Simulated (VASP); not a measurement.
A run of VASP 6.6.1:

Contents of INCAR:

```
SYSTEM = RbAl2
  ALGO = Normal
  EDIFF = 1E-6
  ENCUT = 500
  GGA = PE
  GGA_COMPAT = .False.
  ISIF = 2
  ISMEAR = 0
  LASPH = .True.
  LCHARG = .True.
  LELF = .True.
  LREAL = .False.
  LVHAR = .True.
  LWAVE = .False.
  NBANDS = 14
  NELM = 120
  PREC = Accurate
  SIGMA = 0.1
```

KPOINTS

```
k-points
0
Gamma
  6 6 6
  0 0 0
```

File POSCAR:

```
RbAl2
1.0
    4.5639818906      0.0000000000      0.0000000000
   -2.2819909453      3.9525242597      0.0000000000
    0.0000000000      0.0000000000      5.8616697576
Rb Al
1 2
Direct
    0.0000000000      0.0000000000      0.0000000000
    0.3333333333      0.6666666667      0.5000000000
    0.6666666667      0.3333333333      0.5000000000
```

Potentials or basis: VASP PAW PBE potentials, release 64 (Rb_sv, Al).

Run with:

```bash
$ cat potpaw_PBE.64/Rb_sv/POTCAR potpaw_PBE.64/Al/POTCAR > POTCAR
$ mpirun -np 1 vasp_std > vasp.out
```

Hardware: 1 thread of Intel(R) Xeon(R) Processor (Emerald Rapids), on a shared host.

Task: How long does it take, and how much memory?

Result: Wall time 79 s on 1 thread of Intel(R) Xeon(R) Processor (Emerald Rapids), on a shared host, peak memory 0.24 GiB. Counts: scf iterations 13, k points 28.
